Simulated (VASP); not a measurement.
Set up this calculation in VASP 6.6.1, as the native input.

- Task: single point
- Functional: PBE
- Potentials or basis: VASP PAW PBE potentials, release 64 (Te, Pb_d)
- Cutoff: 500 eV
- k mesh: 4 × 4 × 4
- Occupations: gaussian, width 0.01 eV
- Spin: no spin polarisation
- Dipole correction: no
- Further INCAR settings: ALGO = Normal; EDIFF = 1e-06; NBANDS = 17

The structure of TePb lies in POSCAR:

```
TePb
1.0
    0.0000000000      3.2678555508      3.2678555508
    3.2678555508      0.0000000000      3.2678555508
    3.2678555508      3.2678555508      0.0000000000
Te Pb
1 1
Direct
    0.5000000000      0.5000000000      0.5000000000
    0.0000000000      0.0000000000      0.0000000000
```

These files were run (other wordings do the same):

INCAR

```
ALGO     = Normal         # electronic algorithm
EDIFF    = 1E-6           # SCF threshold, eV
ENCUT    = 500            # plane-wave cutoff, eV
GGA      = PE             # functional
GGA_COMPAT= F            
ISIF     = 2              # what is computed and relaxed
ISMEAR   = 0              # smearing method
LASPH    = T              # aspherical terms in the spheres
LCHARG   = F              # write CHGCAR
LREAL    = F              # projectors in reciprocal space
LWAVE    = F              # write WAVECAR
NBANDS   = 17             # bands
NELM     = 120            # most SCF steps
PREC     = Accurate       # precision mode
SIGMA    = 0.01           # smearing width, eV
```

KPOINTS

```
k-points
0
Gamma
  4 4 4
```

Potentials or basis: VASP PAW PBE potentials, release 64 (Te, Pb_d).

Run with:

```bash
$ cat potpaw_PBE.64/Te/POTCAR potpaw_PBE.64/Pb_d/POTCAR > POTCAR
$ mpirun -np 1 vasp_std > vasp.out
```

Results of the run:

```
Pressure               : 0.6 GPa
Band gap on the k mesh : 0.80 eV
```

Caveat: spin-orbit coupling is left out, which moves the levels of the heavy elements.

Wall time 9.7 s on 1 thread of AMD EPYC 7R13 Processor (Zen 3) (shared host), peak memory 0.17 GiB.
